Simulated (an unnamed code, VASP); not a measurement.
## BiS: VASP beside the unnamed code

```
CELL_PARAMETERS angstrom
4.00294 0.00000 0.00000
0.00000 4.00294 0.00000
0.00000 0.00000 4.00294
ATOMIC_POSITIONS crystal
Bi 0.50000 0.50000 0.50000
S 0.00000 0.00000 0.00000
```

Alike in both runs: task relaxation of cell and atoms; functional RPBE; dispersion D3(BJ); k mesh 7 × 7 × 7; occupations fermi-dirac, width 0.05 eV; no spin polarisation.

|  | VASP | unnamed code |
| --- | --- | --- |
| version | VASP 6.6.1 | unnamed code |
| potentials or method | VASP PAW PBE potentials, release 64 (Bi_d, S) | unnamed-code PAW |
| plane-wave cutoff (eV) | 600 | 420 |
| valence electrons in the cell | 21 | 21 |

The unnamed code gave:

```
gap on the k mesh at the Fermi level, each at its own relaxed structure (eV) : none
relaxed volume (Å³/atom)                                                     : 17.83
relaxed cell length with the largest relative difference (Å)                 : 3.292
```

Task: Which values does VASP return?

Result: gap on the k mesh at the Fermi level, each at its own relaxed structure (eV): none; relaxed volume (Å³/atom): 17.81; relaxed cell length with the largest relative difference (Å): 3.290.

VASP's potentials were made for PBE, not for RPBE. A gap of «none» marks a metal or a gap that the smearing closes.

Neither program's run includes spin-orbit coupling. Noted on VASP's run: the volume moved by over 15 %. Noted on the unnamed code's run: the volume moved by over 15 %; the plane-wave basis is chosen anew once the cell has moved, so the energies of steps on either side of that aren't comparable.

Cost of the runs:

|  | VASP | unnamed code |
| --- | --- | --- |
| wall time | not given | 2.6 s |
| run on | 1 core | 2 threads |
| processor | Intel Xeon 6975P-C | AMD EPYC 9R45 (Zen 5) |
| launch command | `mpirun -np 1 vasp_std > vasp.out` | `dft run input.yaml --threads 2 --pin off --max-ram 5632MiB --backend cpu --events-out ev --progress --plain --runs-dir out` |

Each run was timed once on a host shared with other jobs, which can slow it. The unnamed code's time covers its whole relaxation, of 8 steps. The unnamed code was a development build.
